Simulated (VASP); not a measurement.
Runs of VASP 6.6.1 on ZnCl3. The structure is that of space group P6_3/m (No. 176), or close to it. The cells are those of the table. 

```tsv
cell	gap on the mesh (eV)	pressure (GPa)	largest force (eV/Å)
a = 9.606, b = 9.606, c = 2.850 Å, angles 90.0, 90.0, 120.0°, 8 atoms	none	3.1	0.43
a = 9.673, b = 9.673, c = 2.870 Å, angles 90.0, 90.0, 120.0°, 8 atoms	none	2.2	0.26
a = 9.935, b = 9.935, c = 2.948 Å, angles 90.0, 90.0, 120.0°, 8 atoms	none	-0.6	0.26
a = 9.998, b = 9.998, c = 2.967 Å, angles 90.0, 90.0, 120.0°, 8 atoms	none	(a)	0.37
a = 9.806, b = 9.806, c = 2.910 Å, angles 90.0, 90.0, 120.0°, 8 atoms	none	(b)	0.03
```

Alike in all rows: task single point; level PBE; potentials or basis VASP PAW PBE potentials, release 64 (Zn, Cl); no spin polarisation; k mesh 3 × 3 × 9; cutoff (eV) 520; smearing fermi-dirac 0.05 eV.

Task: Estimate the missing entries.

Result: (a) -1.2; (b) 0.6.

Caveats: the cell stands under pressure (at least some runs).

A gap of «none» marks levels without a gap at the run's occupations.

Time and hardware: 5 timed runs behind this (PBE single point; inputs of 8 atoms) needed 1.7 to 2.3 min of wall time each (median 2.3 min), on one MPI rank of AMD EPYC 9R45 (Zen 5). Launch command: `mpirun -np 1 vasp_std > vasp.out`. The hosts were shared with other jobs.
